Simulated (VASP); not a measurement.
Write the native input for VASP 6.6.1 that does the following.

```yaml
Task: single point
Functional: PBE
Potentials_or_basis: VASP PAW PBE potentials, release 64 (Co, Ir, N)
Cutoff: 520 eV
k_mesh: 18 × 18 × 4
Occupations: gaussian, width 0.1 eV
Spin: no spin polarisation
Dipole_correction: no
Further_INCAR_settings: ALGO = Normal; EDIFF = 1e-06; NBANDS = 54
```

The structure of Co2IrN3 lies in POSCAR:

```
Co2IrN3
1.0
    2.7499717403      0.0000000000      0.0000000000
   -1.3749858702      2.3815453868      0.0000000000
    0.0000000000      0.0000000000     16.7317138174
Co Ir N
4 2 6
Direct
    0.3333333333      0.6666666667      0.9235980527
    0.6666666667      0.3333333333      0.4235980527
    0.6666666667      0.3333333333      0.0764019473
    0.3333333333      0.6666666667      0.5764019473
    0.0000000000      0.0000000000      0.2500000000
    0.0000000000      0.0000000000      0.7500000000
    0.0000000000      0.0000000000      0.5000000000
    0.0000000000      0.0000000000      0.0000000000
    0.3333333333      0.6666666667      0.3641808037
    0.6666666667      0.3333333333      0.8641808037
    0.6666666667      0.3333333333      0.6358191963
    0.3333333333      0.6666666667      0.1358191963
```

These files were run (other wordings do the same):

INCAR

```
PREC = Accurate
ENCUT = 520
EDIFF = 1E-6
ISMEAR = 0
SIGMA = 0.1
LREAL = F
LASPH = T
NELM = 80
ALGO = Normal
ISIF = 2
LWAVE = F
LCHARG = F
GGA = PE
NBANDS = 54
```

KPOINTS

```
regular mesh
0
Gamma
  18 18 4
```

Potentials or basis: VASP PAW PBE potentials, release 64 (Co, Ir, N).

Run with:

```bash
$ cat potpaw_PBE.64/Co/POTCAR potpaw_PBE.64/Ir/POTCAR potpaw_PBE.64/N/POTCAR > POTCAR
$ mpirun -np 1 vasp_std > vasp.out
```

Results of the run:

```yaml
Pressure: 0.2 GPa
Largest_force: 0.061 eV/Å
Band_gap_on_the_k_mesh: zero (bands 42 and 43 overlap by 0.21 eV)
```

Caveat: spin-orbit coupling is left out, which moves the levels of the heavy elements; the run has no spin polarisation.

It took 11 min on 1 thread of Intel(R) Xeon(R) 6975P-C (Granite Rapids) (shared host), peak memory 0.61 GiB.
